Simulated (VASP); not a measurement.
# CaB6 (Pm-3m) in VASP: single point with PBEsol

Aim: the single point of CaB6 with PBEsol.

All numbers are computed with VASP 6.6.1; they aren't measurements. Logs are shortened: lines on timing, memory, paths and dates and some standing lists are left out, and cuts for length are marked.

**1. The cell of the first run**

The structure is cubic, space group Pm-3m (No. 221). The conventional cell has a = 4.169 Å, b = 4.169 Å, c = 4.169 Å, α = 90.00°, β = 90.00°, γ = 90.00°. Ca (site symmetry m-3m) has 24 B at 3.06 Å within 4.0 Å. Within 2.2 Å of B (site symmetry 4mm) lie 5 B at 1.67 to 1.77 Å.

**2. Single point, PBEsol**

Input file POSCAR:

```
CaB6
1.0
    4.1692880000      0.0000000000      0.0000000000
    0.0000000000      4.1692880000      0.0000000000
    0.0000000000      0.0000000000      4.1692880000
Ca B
1 6
Direct
    0.0000000000      0.0000000000      0.0000000000
    0.5000000000      0.5000000000      0.2000000000
    0.5000000000      0.5000000000      0.8000000000
    0.2000000000      0.5000000000      0.5000000000
    0.8000000000      0.5000000000      0.5000000000
    0.5000000000      0.2000000000      0.5000000000
    0.5000000000      0.8000000000      0.5000000000
```

Input file INCAR.step1:

```
PREC     = Accurate       # precision mode
ENCUT    = 420            # plane-wave cutoff, eV
EDIFF    = 1E-6           # SCF threshold, eV
ISMEAR   = -1             # smearing method
SIGMA    = 0.0784         # smearing width, eV
LREAL    = False          # projectors in reciprocal space
LASPH    = True           # aspherical terms in the spheres
NELM     = 120            # most SCF steps
ALGO     = Normal         # electronic algorithm
ISIF     = 2              # what is computed and relaxed
LWAVE    = False          # write WAVECAR
LCHARG   = True           # write CHGCAR
GGA      = PS             # functional
NBANDS   = 23             # bands
GGA_COMPAT= False        
NEDOS    = 2001           # points of the DOS
LORBIT   = 11             # projections on sites
```

Input file KPOINTS.step1:

```
regular mesh
0
Gamma
  6 6 6
```

Input file INCAR.step2:

```
PREC     = Accurate       # precision mode
ENCUT    = 420            # plane-wave cutoff, eV
EDIFF    = 1E-6           # SCF threshold, eV
ISMEAR   = -5             # smearing method
SIGMA    = 0.0784         # smearing width, eV
LREAL    = False          # projectors in reciprocal space
LASPH    = True           # aspherical terms in the spheres
NELM     = 120            # most SCF steps
ALGO     = Normal         # electronic algorithm
ISIF     = 2              # what is computed and relaxed
LWAVE    = False          # write WAVECAR
LCHARG   = False          # write CHGCAR
GGA      = PS             # functional
LORBIT   = 10             # projections on sites
NBANDS   = 23             # bands
NEDOS    = 1001           # points of the DOS
ICHARG   = 11             # starting density
GGA_COMPAT= False
```

Input file KPOINTS.step2:

```
regular mesh
0
Gamma
  9 9 9
```

Potentials or basis: VASP PAW PBE potentials, release 64 (Ca_sv, B).

On the command line:

```
> cat potpaw_PBE.64/Ca_sv/POTCAR potpaw_PBE.64/B/POTCAR > POTCAR
> cp INCAR.step1 INCAR
> cp KPOINTS.step1 KPOINTS
> mpirun -np 1 vasp_std > vasp.out
> cp INCAR.step2 INCAR
> cp KPOINTS.step2 KPOINTS
> mpirun -np 1 vasp_std > vasp.out
```

OUTCAR:

```text
PREC = Accurate
   ENCUT = 420
   EDIFF = 1E-6
   ISMEAR = -5
   LREAL = False
   LASPH = True
   NELM = 120
   ISIF = 2
   GGA = PS
   LORBIT = 10
   ICHARG = 11

 ion  position               nearest neighbor table
   1  0.000  0.000  0.000-
   2  0.500  0.500  0.200-   3 1.67   4 1.77   5 1.77   6 1.77   7 1.77
   3  0.500  0.500  0.800-   2 1.67   4 1.77   5 1.77   6 1.77   7 1.77
   4  0.200  0.500  0.500-   5 1.67   3 1.77   2 1.77   6 1.77   7 1.77
   5  0.800  0.500  0.500-   4 1.67   3 1.77   2 1.77   6 1.77   7 1.77
   6  0.500  0.200  0.500-   7 1.67   3 1.77   4 1.77   5 1.77   2 1.77
   7  0.500  0.800  0.500-   6 1.67   3 1.77   4 1.77   5 1.77   2 1.77

  LATTYP: Found a simple cubic cell.
 ALAT       =     4.1692880000

  Lattice vectors:

 A1 = (   4.1692880000,   0.0000000000,   0.0000000000)
 A2 = (   0.0000000000,   4.1692880000,   0.0000000000)
 A3 = (   0.0000000000,   0.0000000000,   4.1692880000)

Analysis of symmetry for initial positions (statically):
=====================================================================
 Subroutine PRICEL returns:
 Original cell was already a primitive cell.

 Routine SETGRP: Setting up the symmetry group for a
 simple cubic supercell.

 Subroutine GETGRP returns: Found 48 space group operations
 (whereof 48 operations were pure point group operations)
 out of a pool of 48 trial point group operations.

The static configuration has the point symmetry O_h .

Analysis of symmetry for dynamics (positions and initial velocities):
=====================================================================
 Subroutine PRICEL returns:
 Original cell was already a primitive cell.

 Routine SETGRP: Setting up the symmetry group for a
 simple cubic supercell.

 Subroutine GETGRP returns: Found 48 space group operations
 (whereof 48 operations were pure point group operations)
 out of a pool of 48 trial point group operations.

The dynamic configuration has the point symmetry O_h .

 Subroutine INISYM returns: Found 48 space group operations
 (whereof 48 operations are pure point group operations),
 and found     1 'primitive' translations

----------------------------------------------------------------------------------------

                                     Primitive cell

  volume of cell :      72.4746

  direct lattice vectors                    reciprocal lattice vectors
[... 108 lines left out ...]
   TEBEG  =    0.0;   TEEND  =   0.0 temperature during run
   PSTRESS=    0.0 pullay stress
   NELECT =      28.0000    total number of electrons
   NUPDOWN=      -1.0000    fix difference up-down
   EMIN   =  10.00;   EMAX   =-10.00  energy-range for DOS
   EFERMI =   0.00;   METHOD = LEGACY
   ISMEAR =    -5;   SIGMA  =   0.08  broadening in eV -4-tet -1-fermi 0-gaus
   EFERMI_NEDOS =   21; number of points for ismear=-14 and -15
   IALGO  =     38    algorithm
   IMIX   =      4    mixing-type and parameters
     AMIX     =   0.40;   BMIX     =  1.00
     AMIX_MAG =   1.60;   BMIX_MAG =  1.00
  volume/ion in A,a.u.               =      10.35        69.87
  Fermi-wavevector in a.u.,A,eV,Ry     =   1.192337  2.253190 19.342954  1.421667
  Thomas-Fermi vector in A             =   2.328377
   LORBIT       =     10    0 simple, 1 ext, 2 COOP (PROOUT), +10 PAW based schemes
   GGA     = PS    functional components
   LHFCALC =     F    Hartree Fock is set to
   AEXX    =    0.0000 exact exchange contribution
   IVDW    =     0    specifies the selected vdW correction
   LEPSILON=     F    determine dielectric tensor
   LRPA    =     F    only Hartree local field effects (RPA)
 non-spin polarized calculation
 Fermi weights with tetrahedron method with Bloechl corrections
  energy-cutoff  :      420.00
  volume of cell :       72.47
 maximum number of plane-waves:      1428
 NGX is ok and might be reduce to    28

 number of electron      27.9999998 magnetization

 Free energy of the ion-electron system (eV)
  ---------------------------------------------------
  ext. energy  EPLUGINS =         0.00000000
  ---------------------------------------------------
  free energy    TOTEN  =       -47.06348344 eV

  energy without entropy =      -47.06348344  energy(sigma->0) =      -47.06348344

 E-fermi :   4.5458     XC(G=0): -10.6429

 val. band max:        4.5018609656   @ k =   0.3333   0.0000   0.0000
 cond. band min:       4.6002671461   @ k =   0.4444   0.0000   0.0000
 fundamental gap:      0.0984061805
 Fermi energy:         4.5457822920

 k-point     1 :       0.0000    0.0000    0.0000
  band No.  band energies     occupation
      1     -36.4642      2.00000
      2     -17.5279      2.00000
      3     -17.5279      2.00000
      4     -17.5279      2.00000
      5      -9.7644      2.00000
      6      -2.3257      2.00000
[... 613 lines left out ...]
     22      11.1435      0.00000
     23      11.9653      0.00000

 [... further k-points ...]
[... 5 lines left out ...]
  --------------------------------------------------------------------------------------
  -------------------------------------------------------------------------------------
  Total       -2.0790948     -2.0790948     -2.0790948     -0.0000000     -0.0000000      0.0000000
  in kB      -45.9620295    -45.9620295    -45.9620295     -0.0000000     -0.0000000      0.0000000
  external PRESSURE =     -45.9620295 kB  Pullay stress =       0.0000000 kB

 VOLUME and BASIS-vectors are now :
 -----------------------------------------------------------------------------
  energy-cutoff  :      420.00
  volume of cell :       72.47
      direct lattice vectors                 reciprocal lattice vectors
     4.169288000  0.000000000  0.000000000     0.239849106  0.000000000  0.000000000
     0.000000000  4.169288000  0.000000000     0.000000000  0.239849106  0.000000000
     0.000000000  0.000000000  4.169288000     0.000000000  0.000000000  0.239849106

 POSITION                                       TOTAL-FORCE (eV/Angst)
 -----------------------------------------------------------------------------------
      0.00000      0.00000      0.00000         0.000000      0.000000     -0.000000
      2.08464      2.08464      0.83386        -0.000000     -0.000000      0.545697
      2.08464      2.08464      3.33543         0.000000      0.000000     -0.545697
      0.83386      2.08464      2.08464         0.545697      0.000000     -0.000000
      3.33543      2.08464      2.08464        -0.545697     -0.000000     -0.000000
      2.08464      0.83386      2.08464        -0.000000      0.545697      0.000000
      2.08464      3.33543      2.08464         0.000000     -0.545697      0.000000
 -----------------------------------------------------------------------------------
    total drift:                                0.000000      0.000000      0.000000

  FREE ENERGIE OF THE ION-ELECTRON SYSTEM (eV)
  ---------------------------------------------------
  free  energy   TOTEN  =       -47.0634834422 eV

  energy  without entropy=      -47.0634834422  energy(sigma->0) =      -47.06348344

 total charge

# of ion       s       p       d       tot
------------------------------------------
    1        2.012   5.837   0.209   8.058
    2        0.692   1.339   0.000   2.031
    3        0.692   1.339   0.000   2.031
    4        0.692   1.339   0.000   2.031
    5        0.692   1.339   0.000   2.031
    6        0.692   1.339   0.000   2.031
    7        0.692   1.339   0.000   2.031
--------------------------------------------------
tot          6.167  13.868   0.209  20.244
```

OUTCAR.step1:

```text
PREC = Accurate
   ENCUT = 420
   EDIFF = 1E-6
   ISMEAR = -1
   LREAL = False
   LASPH = True
   NELM = 120
   ISIF = 2
   GGA = PS
   LORBIT = 11
[... 757 lines left out ...]
  ---------------------------------------------------
  free  energy   TOTEN  =       -47.0664375271 eV

  energy  without entropy=      -47.0598659882  energy(sigma->0) =      -47.06315176

 total charge

# of ion       s       p       d       tot
------------------------------------------
    1        2.012   5.837   0.212   8.060
    2        0.692   1.338   0.000   2.030
    3        0.692   1.338   0.000   2.030
    4        0.692   1.338   0.000   2.030
    5        0.692   1.338   0.000   2.030
    6        0.692   1.338   0.000   2.030
    7        0.692   1.338   0.000   2.030
--------------------------------------------------
tot          6.167  13.863   0.212  20.241
```

OSZICAR.step1:

```text
N       E                     dE             d eps       ncg     rms          rms(c)
DAV:   1     0.122572691971E+03    0.12257E+03   -0.11689E+04   920   0.967E+02
DAV:   2    -0.459362856472E+02   -0.16851E+03   -0.16274E+03  1195   0.253E+02
DAV:   3    -0.515897757160E+02   -0.56535E+01   -0.56213E+01  1353   0.444E+01
DAV:   4    -0.517735781802E+02   -0.18380E+00   -0.18357E+00  1367   0.618E+00
DAV:   5    -0.517769147114E+02   -0.33365E-02   -0.33363E-02  1313   0.795E-01    0.989E+00
DAV:   6    -0.477838275296E+02    0.39931E+01   -0.48839E+00  1176   0.108E+01    0.508E+00
DAV:   7    -0.470867062145E+02    0.69712E+00   -0.38102E+00  1168   0.825E+00    0.141E+00
DAV:   8    -0.471144785675E+02   -0.27772E-01   -0.81795E-01  1094   0.486E+00    0.900E-01
DAV:   9    -0.470674529843E+02    0.47026E-01   -0.10390E-01  1103   0.169E+00    0.198E-01
DAV:  10    -0.470665583026E+02    0.89468E-03   -0.25344E-02  1201   0.735E-01    0.124E-01
DAV:  11    -0.470664314289E+02    0.12687E-03   -0.38572E-03  1047   0.328E-01    0.396E-02
DAV:  12    -0.470665091240E+02   -0.77695E-04   -0.23643E-04  1128   0.823E-02    0.315E-02
DAV:  13    -0.470664365679E+02    0.72556E-04   -0.23961E-04  1107   0.793E-02    0.373E-03
DAV:  14    -0.470664374656E+02   -0.89769E-06   -0.13386E-05  1204   0.205E-02    0.229E-03
DAV:  15    -0.470664375271E+02   -0.61537E-07   -0.18699E-07   665   0.221E-03
   1 F= -.47066438E+02 E0= -.47063152E+02  d E =-.657154E-02
```

It took 52 s on 1 thread of Intel Xeon 8481C, shared host; peak memory 0.17 GiB.

What came out:

```
Valence electrons inside the program's atomic spheres : Ca 8.06; B 2.03
```

Caveat: the PAW data sets were made with another functional, which shifts forces and pressure a little.
